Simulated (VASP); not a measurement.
A run of VASP 6.6.1 is set up as follows.

Contents of INCAR:

```
SYSTEM = Zr3Sb4
ALGO = Normal ; EDIFF = 1E-7
EDIFFG = -0.04 ; ENCUT = 500
GGA = PE ; GGA_COMPAT = .False.
IBRION = 2 ; ISIF = 3
ISMEAR = 0 ; LASPH = .True.
LCHARG = .False. ; LREAL = .False.
LWAVE = .False. ; NELM = 120
NELMIN = 4 ; NSW = 90
PREC = Accurate ; SIGMA = 0.1
```

KPOINTS

```
k-points
0
Gamma
  4 4 2
  0 0 0
```

Contents of POSCAR:

```
Zr3Sb4
1.0
    4.0834686900      0.0000000000      0.0000000000
    0.0000000000      4.0834686900      0.0000000000
    0.0000000000      0.0000000000     11.5497935900
Zr Sb
3 4
Direct
    0.0000000000      0.0000000000      0.7500000000
    0.5000000000      0.5000000000      0.5000000000
    0.0000000000      0.0000000000      0.2500000000
    0.5000000000      0.0000000000      0.6250000000
    0.0000000000      0.5000000000      0.3750000000
    0.5000000000      0.0000000000      0.1250000000
    0.0000000000      0.5000000000      0.8750000000
```

Potentials or basis: VASP PAW PBE potentials, release 64 (Zr_sv, Sb_d_GW).

The run is started by

```bash
$ cat potpaw_PBE.64/Zr_sv/POTCAR potpaw_PBE.64/Sb_d_GW/POTCAR > POTCAR
$ mpirun -np 1 vasp_std > vasp.out
```

(1) Predict the space group after relaxing (to 0.1 Å).

(2) What does it give for the relaxed volume?

(3) Predict the band gap on the k mesh.

Answers

(1) P-4m2 (No. 115).

(2) 33.84 Å³/atom.

(3) zero (bands 48 and 49 overlap by 0.24 eV).

Caveat: the k points lie up to 0.39 Å⁻¹ apart in the final cell; the cell differs from its parent crystal (atoms taken out); the volume moved by over 15 % at a fixed basis, so the end points are rough; spin-orbit coupling is left out, which moves the levels of the heavy elements.

Run time: the PBE cell relaxation behind this (7 atoms in its input) needed 55 min (wall time) on one MPI rank of Intel Xeon 6975P-C (Granite Rapids). The host was shared with other jobs.
